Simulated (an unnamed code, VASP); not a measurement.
**One calculation of KMgBe6, two programs**

```xyz
8
Lattice="3.4518 1.9929 2.2646 -3.4518 1.9929 2.2646 0.0000 -3.9858 2.2646" Properties=species:S:1:pos:R:3 pbc="T T T"
K     0.0000    0.0000    3.3968
Mg    0.0000    0.0000    0.0000
Be    0.0000   -2.6346    3.2972
Be    2.2816    1.3173    3.2972
Be   -2.2816    1.3173    3.2972
Be   -2.2816   -1.3173    3.4965
Be    0.0000    2.6346    3.4965
Be    2.2816   -1.3173    3.4965
```

Alike in both runs: task relaxation of cell and atoms; functional PBE; k mesh 6 × 6 × 6; occupations gaussian, width 0.1 eV; no spin polarisation.

|  | VASP | unnamed code |
| --- | --- | --- |
| version | VASP 6.6.1 | unnamed code |
| potentials or method | VASP PAW PBE potentials, release 64 (K_sv, Mg, Be), cutoff 600 eV | scalar-relativistic, plane waves, PAW |
| valence electrons in the cell | 23 | 31 |

|  | VASP | unnamed code | unnamed code less VASP |
| --- | --- | --- | --- |
| gap on the k mesh at the Fermi level, each at its own relaxed structure (eV) | none | none | - |
| relaxed volume (Å³/atom) | 16.87 | 16.83 | -0.047 |
| relaxed length of the cell vector where the two differ most in proportion (Å) | 5.200 | 5.195 | -0.0056 |

A gap of «none» marks a metal or a gap that the smearing closes. VASP's potentials hold 23 valence electrons a cell and the unnamed code's 31, so a difference there can come from the potentials and not from the codes.

Noted on VASP's run: the volume moved by over 15 %.

How long it took:

|  | VASP | unnamed code |
| --- | --- | --- |
| wall time | not given | 84 s |
| run on | 1 core | 1 thread |
| processor | Intel Xeon Platinum 8259CL (Skylake/Cascade Lake) | Arm Neoverse V1 |
| launch command | `mpirun -np 1 vasp_std > vasp.out` | `dft run input.yaml --threads 1 --pin off --max-ram 2560MiB --backend cpu --events-out ev --progress --plain --runs-dir out` |

Each run was timed once on a host shared with other jobs, which can slow it. The unnamed code's time covers its whole relaxation, of 17 steps. The unnamed code was a development build.
